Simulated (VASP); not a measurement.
# RbMnBr3 (P6_3/mmc) in VASP: single point with LDA+U

Aim: the single point of RbMnBr3 with LDA+U.

Everything below comes from runs of VASP 6.6.1. Logs are shortened: lines on timing, memory, paths and dates and some standing lists are left out, and cuts for length are marked.

## Step 1: The cell of the first run

The structure is hexagonal, space group P6_3/mmc (No. 194). Conventional cell: a = 7.560 Å, b = 7.560 Å, c = 6.350 Å, α = 90.00°, β = 90.00°, γ = 120.00°. Rb (site symmetry -6m2) has 12 Br at 3.78 to 3.87 Å and 6 Mn at 4.64 Å within 5.0 Å. Mn (site symmetry -3m) has 6 Br at 2.68 Å and 2 Mn at 3.17 Å within 3.5 Å. Br (site symmetry mm2) has 2 Mn at 2.68 Å within 3.5 Å.

## Step 2: Single point, LDA+U, collinear spin, antiferromagnetic start

INCAR

```
SYSTEM = RbMnBr3
  ALGO = Normal
  EDIFF = 1E-6
  ENCUT = 680
  GGA = CA
  GGA_COMPAT = .FALSE.
  ISIF = 2
  ISMEAR = 0
  ISPIN = 2
  LASPH = .TRUE.
  LCHARG = .FALSE.
  LDAU = .TRUE.
  LDAUJ = 0 0.9 0
  LDAUL = -1 2 -1
  LDAUPRINT = 1
  LDAUTYPE = 1
  LDAUU = 0 7 0
  LMAXMIX = 4
  LORBIT = 11
  LREAL = .FALSE.
  LWAVE = .FALSE.
  MAGMOM = 0 0 5 -5 0 0 0 0 0 0
  NBANDS = 60
  NELM = 200
  PREC = Accurate
  SIGMA = 0.05
```

KPOINTS

```
k-points
0
G
  3 3 3
  0 0 0
```

POSCAR

```
RbMnBr3
1.0
    7.5599990500      0.0000000000      0.0000000000
   -3.7799995300      6.5471512300      0.0000000000
    0.0000000000      0.0000000000      6.3499999500
Rb Mn Br
2 2 6
Direct
    0.3333333333      0.6666666667      0.7500000000
    0.6666666667      0.3333333333      0.2500000000
    0.0000000000      0.0000000000      0.0000000000
    0.0000000000      0.0000000000      0.5000000000
    0.1650000000      0.3300000000      0.2500000000
    0.8350000000      0.1650000000      0.7500000000
    0.6700000000      0.8350000000      0.2500000000
    0.8350000000      0.6700000000      0.7500000000
    0.1650000000      0.8350000000      0.2500000000
    0.3300000000      0.1650000000      0.7500000000
```

Potentials or basis: VASP PAW LDA potentials, release 64 (Rb_sv, Mn_sv, Br).

The run is started by

```bash
> cat potpaw_LDA.64/Rb_sv/POTCAR potpaw_LDA.64/Mn_sv/POTCAR potpaw_LDA.64/Br/POTCAR > POTCAR
> mpirun -np 1 vasp_std > vasp.out
```

OUTCAR:

```text
SYSTEM = RbMnBr3
   EDIFF = 1E-6
   ENCUT = 680
   GGA = CA
   ISIF = 2
   ISMEAR = 0
   ISPIN = 2
   LASPH = .TRUE.
   LORBIT = 11
   LREAL = .FALSE.
   NELM = 200
   PREC = Accurate

 ion  position               nearest neighbor table
   1  0.333  0.667  0.750-   6 3.78   6 3.78   8 3.78   8 3.78  10 3.78  10 3.78   7 3.87   7 3.87
                             5 3.87   5 3.87   9 3.87   9 3.87   2 5.40   2 5.40   2 5.40   2 5.40
   2  0.667  0.333  0.250-   9 3.78   9 3.78   5 3.78   5 3.78   7 3.78   7 3.78  10 3.87  10 3.87
                             8 3.87   8 3.87   6 3.87   6 3.87   1 5.40   1 5.40   1 5.40   1 5.40
   3  0.000  0.000  0.000-   7 2.68  10 2.68   8 2.68   5 2.68   9 2.68   6 2.68
   4  0.000  0.000  0.500-   7 2.68  10 2.68   8 2.68   5 2.68   9 2.68   6 2.68
   5  0.165  0.330  0.250-   3 2.68   4 2.68   2 3.78   2 3.78   1 3.87   1 3.87
   6  0.835  0.165  0.750-   3 2.68   4 2.68   1 3.78   1 3.78   2 3.87   2 3.87
   7  0.670  0.835  0.250-   3 2.68   4 2.68   2 3.78   2 3.78   1 3.87   1 3.87
   8  0.835  0.670  0.750-   3 2.68   4 2.68   1 3.78   1 3.78   2 3.87   2 3.87
   9  0.165  0.835  0.250-   3 2.68   4 2.68   2 3.78   2 3.78   1 3.87   1 3.87
  10  0.330  0.165  0.750-   3 2.68   4 2.68   1 3.78   1 3.78   2 3.87   2 3.87

  LATTYP: Found a hexagonal cell.
 ALAT       =     7.5599990500
 C/A-ratio  =     0.8399471889

  Lattice vectors:

 A1 = (   7.5599990500,   0.0000000000,   0.0000000000)
 A2 = (  -3.7799995300,   6.5471512300,   0.0000000000)
 A3 = (   0.0000000000,   0.0000000000,   6.3499999500)

Analysis of symmetry for initial positions (statically):
=====================================================================
 Subroutine PRICEL returns:
 Original cell was already a primitive cell.

 Routine SETGRP: Setting up the symmetry group for a
 hexagonal supercell.

 Subroutine GETGRP returns: Found 24 space group operations
 (whereof 12 operations were pure point group operations)
 out of a pool of 24 trial point group operations.

The static configuration has the point symmetry D_3d.
 The point group associated with its full space group is D_6h.

Analysis of symmetry for dynamics (positions and initial velocities):
=====================================================================
 Subroutine PRICEL returns:
 Original cell was already a primitive cell.

 Routine SETGRP: Setting up the symmetry group for a
 hexagonal supercell.

 Subroutine GETGRP returns: Found 24 space group operations
 (whereof 12 operations were pure point group operations)
 out of a pool of 24 trial point group operations.

The dynamic configuration has the point symmetry D_3d.
 The point group associated with its full space group is D_6h.

Analysis of structural, dynamic, and magnetic symmetry:
=====================================================================
 Subroutine PRICEL returns:
 Original cell was already a primitive cell.

 Routine SETGRP: Setting up the symmetry group for a
 hexagonal supercell.

 Subroutine GETGRP returns: Found 24 space group operations
 (whereof 12 operations were pure point group operations)
 out of a pool of 24 trial point group operations.

The overall configuration has the point symmetry D_3d.
 The point group associated with its full space group is D_6h.

 Subroutine INISYM returns: Found 24 space group operations
 (whereof 12 operations are pure point group operations),
 and found     1 'primitive' translations

----------------------------------------------------------------------------------------

                                     Primitive cell

  volume of cell :     314.3025

  direct lattice vectors                    reciprocal lattice vectors
     7.559999050  0.000000000  0.000000000     0.132275149  0.076369093  0.000000000
[... 159 lines left out ...]

atom =   4  type =  2  l = 2

 onsite density matrix

spin component  1

  0.0229  0.0000  0.0000  0.0189 -0.0000
  0.0000  0.0391  0.0000 -0.0000  0.0189
  0.0000  0.0000  0.0122  0.0000  0.0000
  0.0189 -0.0000  0.0000  0.0391 -0.0000
 -0.0000  0.0189  0.0000 -0.0000  0.0229

spin component  2

  0.9285  0.0000  0.0000  0.0094  0.0000
  0.0000  0.9351  0.0000 -0.0000  0.0094
  0.0000  0.0000  0.9139  0.0000  0.0000
  0.0094 -0.0000  0.0000  0.9351 -0.0000
  0.0000  0.0094  0.0000 -0.0000  0.9285

 occupancies and eigenvectors

  o =  0.0105  v = -0.5971  0.3847  0.0000  0.3936 -0.5836  0.0000  0.0000  0.0000  0.0000  0.0000      0.0000  0.0000  0.0000  0.0000  0.0000  0.0000  0.0000  0.0000  0.0000  0.0000
  o =  0.0105  v =  0.5836  0.3936 -0.0000 -0.3847 -0.5971  0.0000  0.0000  0.0000  0.0000  0.0000      0.0000  0.0000  0.0000  0.0000  0.0000  0.0000  0.0000  0.0000  0.0000  0.0000
  o =  0.0122  v =  0.0000 -0.0000  1.0000 -0.0000  0.0000  0.0000  0.0000  0.0000  0.0000  0.0000      0.0000  0.0000  0.0000  0.0000  0.0000  0.0000  0.0000  0.0000  0.0000  0.0000
  o =  0.0516  v = -0.3936 -0.5836 -0.0000 -0.5971 -0.3847  0.0000  0.0000  0.0000  0.0000  0.0000      0.0000  0.0000  0.0000  0.0000  0.0000  0.0000  0.0000  0.0000  0.0000  0.0000
  o =  0.0516  v =  0.3847 -0.5971  0.0000  0.5836 -0.3936  0.0000  0.0000  0.0000  0.0000  0.0000      0.0000  0.0000  0.0000  0.0000  0.0000  0.0000  0.0000  0.0000  0.0000  0.0000
  o =  0.9139  v =  0.0000  0.0000  0.0000  0.0000  0.0000 -0.0000  0.0000  1.0000  0.0000 -0.0000      0.0000  0.0000  0.0000  0.0000  0.0000  0.0000  0.0000  0.0000  0.0000  0.0000
  o =  0.9218  v =  0.0000  0.0000  0.0000  0.0000  0.0000 -0.5831  0.4047 -0.0000  0.4140 -0.5700      0.0000  0.0000  0.0000  0.0000  0.0000  0.0000  0.0000  0.0000  0.0000  0.0000
  o =  0.9218  v =  0.0000  0.0000  0.0000  0.0000  0.0000 -0.5700 -0.4140 -0.0000  0.4047  0.5831      0.0000  0.0000  0.0000  0.0000  0.0000  0.0000  0.0000  0.0000  0.0000  0.0000
  o =  0.9418  v =  0.0000  0.0000  0.0000  0.0000  0.0000 -0.4140 -0.5700 -0.0000 -0.5831 -0.4047      0.0000  0.0000  0.0000  0.0000  0.0000  0.0000  0.0000  0.0000  0.0000  0.0000
  o =  0.9418  v =  0.0000  0.0000  0.0000  0.0000  0.0000  0.4047 -0.5831  0.0000  0.5700 -0.4140      0.0000  0.0000  0.0000  0.0000  0.0000  0.0000  0.0000  0.0000  0.0000  0.0000

 number of electron      90.0000003 magnetization       0.0000000

 Free energy of the ion-electron system (eV)
  ---------------------------------------------------
  ext. energy  EPLUGINS =         0.00000000
  ---------------------------------------------------
  free energy    TOTEN  =       -41.51989904 eV

  energy without entropy =      -41.51989904  energy(sigma->0) =      -41.51989904

 E-fermi :   0.6709     XC(G=0):  -8.6297

 val. band max:        0.3254804562   @ k =   0.3333   0.0000   0.3333
 cond. band min:       3.7588259955   @ k =   0.0000   0.0000   0.0000
 fundamental gap:      3.4333455393
 Fermi energy:         0.6708515720

 spin component 1

 k-point     1 :       0.0000    0.0000    0.0000
  band No.  band energies     occupation
      1     -79.1501      1.00000
      2     -74.4958      1.00000
      3     -48.3936      1.00000
      4     -48.3659      1.00000
      5     -48.3659      1.00000
      6     -43.8650      1.00000
[... 349 lines left out ...]
     56       7.1219      0.00000
     57       7.2947      0.00000
 Fermi energy:         0.6708515720

 spin component 2

 k-point     1 :       0.0000    0.0000    0.0000
  band No.  band energies     occupation
      1     -79.1501      1.00000
      2     -74.4958      1.00000
      3     -48.3936      1.00000
      4     -48.3659      1.00000
      5     -48.3659      1.00000
      6     -43.8650      1.00000
[... 349 lines left out ...]
     56       7.1219      0.00000
     57       7.2947      0.00000
 [bands above 57 left out]

------------------------ aborting loop because EDIFF is reached ----------------------------------------

  FORCE on cell =-STRESS in cart. coord.  units (eV):
  Direction    XX          YY          ZZ          XY          YZ          ZX
  --------------------------------------------------------------------------------------
  -------------------------------------------------------------------------------------
  Total       -4.1928534     -4.1928534     -2.4550783      0.0000000      0.0000000      0.0000000
  in kB      -21.3733417    -21.3733417    -12.5149206      0.0000000      0.0000000      0.0000000
  external PRESSURE =     -18.4205347 kB  Pullay stress =       0.0000000 kB

 VOLUME and BASIS-vectors are now :
 -----------------------------------------------------------------------------
  energy-cutoff  :      680.00
  volume of cell :      314.30
      direct lattice vectors                 reciprocal lattice vectors
     7.559999050  0.000000000  0.000000000     0.132275149  0.076369093  0.000000000
    -3.779999530  6.547151230  0.000000000     0.000000000  0.152738186  0.000000000
     0.000000000  0.000000000  6.349999950     0.000000000  0.000000000  0.157480316

 POSITION                                       TOTAL-FORCE (eV/Angst)
 -----------------------------------------------------------------------------------
     -0.00000      4.36477      4.76250        -0.000000      0.000000     -0.000000
      3.78000      2.18238      1.58750        -0.000000      0.000000     -0.000000
      0.00000      0.00000      0.00000         0.000000      0.000000     -0.000000
      0.00000      0.00000      3.17500        -0.000000      0.000000     -0.000000
     -0.00000      2.16056      1.58750         0.000000     -0.141626      0.000000
      5.68890      1.08028      4.76250         0.122652     -0.070813      0.000000
      1.90890      5.46687      1.58750         0.122652      0.070813     -0.000000
      3.78000      4.38659      4.76250        -0.000000      0.141626     -0.000000
     -1.90890      5.46687      1.58750        -0.122652      0.070813     -0.000000
      1.87110      1.08028      4.76250        -0.122652     -0.070813      0.000000
 -----------------------------------------------------------------------------------
    total drift:                               -0.000001      0.000000     -0.000000

  FREE ENERGIE OF THE ION-ELECTRON SYSTEM (eV)
  ---------------------------------------------------
  free  energy   TOTEN  =       -41.5198990368 eV

  energy  without entropy=      -41.5198990368  energy(sigma->0) =      -41.51989904

 total charge

# of ion       s       p       d       tot
------------------------------------------
    1        1.933   5.334   0.013   7.280
    2        1.933   5.334   0.013   7.280
    3        2.124   6.006   4.753  12.882
    4        2.124   6.006   4.753  12.882
    5        1.609   3.258   0.011   4.878
    6        1.609   3.258   0.011   4.878
    7        1.609   3.258   0.011   4.878
    8        1.609   3.258   0.011   4.878
    9        1.609   3.258   0.011   4.878
   10        1.609   3.258   0.011   4.878
--------------------------------------------------
tot         17.769  42.224   9.599  69.592

 magnetization (x)

# of ion       s       p       d       tot
------------------------------------------
    1        0.000   0.000   0.000   0.000
    2        0.000   0.000   0.000   0.000
    3        0.019   0.013   4.484   4.516
    4       -0.019  -0.013  -4.484  -4.516
    5        0.000   0.000   0.000   0.000
    6        0.000   0.000   0.000   0.000
    7        0.000   0.000   0.000   0.000
    8        0.000   0.000   0.000   0.000
    9        0.000   0.000   0.000   0.000
   10        0.000   0.000   0.000   0.000
--------------------------------------------------
tot          0.000   0.000  -0.000  -0.000
```

It took 4.5 min on 1 thread of Intel Xeon 6975P-C (Granite Rapids), shared host; peak memory 0.58 GiB.

Results:

```
Free energy                                           : -41.5199 eV
Pressure                                              : -1.8 GPa
Largest force                                         : 0.142 eV/Å
Band gap on the k mesh                                : 3.43 eV (least direct gap 3.45 eV)
Net moment                                            : 0.00 μB per cell
Site moments                                          : Rb +0.00; Mn +4.52, -4.52; Br +0.00 μB
Valence electrons inside the program's atomic spheres : Rb 7.28; Mn 12.88; Br 4.88
```

Forces on the atoms (eV/Å):
```
Rb   0.000  0.000  0.000
Rb   0.000  0.000  0.000
Mn   0.000  0.000  0.000
Mn   0.000  0.000  0.000
Br   0.000 -0.142  0.000
Br   0.123 -0.071  0.000
Br   0.123  0.071  0.000
Br   0.000  0.142  0.000
Br  -0.123  0.071  0.000
Br  -0.123 -0.071  0.000
```

Levels at points of the mesh, in eV from the valence-band top:
Spin up:
```csv
k point,band 43,band 44,band 45,band 46,band 47,band 48
"(0.00, 0.00, 0.00)",-0.12,-0.02,-0.02,3.43,4.23,4.56
```
Spin down:
```csv
k point,band 43,band 44,band 45,band 46,band 47,band 48
"(0.00, 0.00, 0.00)",-0.12,-0.02,-0.02,3.43,4.23,4.56
```

Eigenvalues of the final occupation matrices:
```tsv
site	spin	trace	eigenvalues
site 3 d	1	4.64	0.91 0.92 0.92 0.94 0.94
site 3 d	2	0.14	0.01 0.01 0.01 0.05 0.05
site 4 d	1	0.14	0.01 0.01 0.01 0.05 0.05
site 4 d	2	4.64	0.91 0.92 0.92 0.94 0.94
```

A k mesh can miss the band edges. The state reached can hang on the start; a lower one may exist.
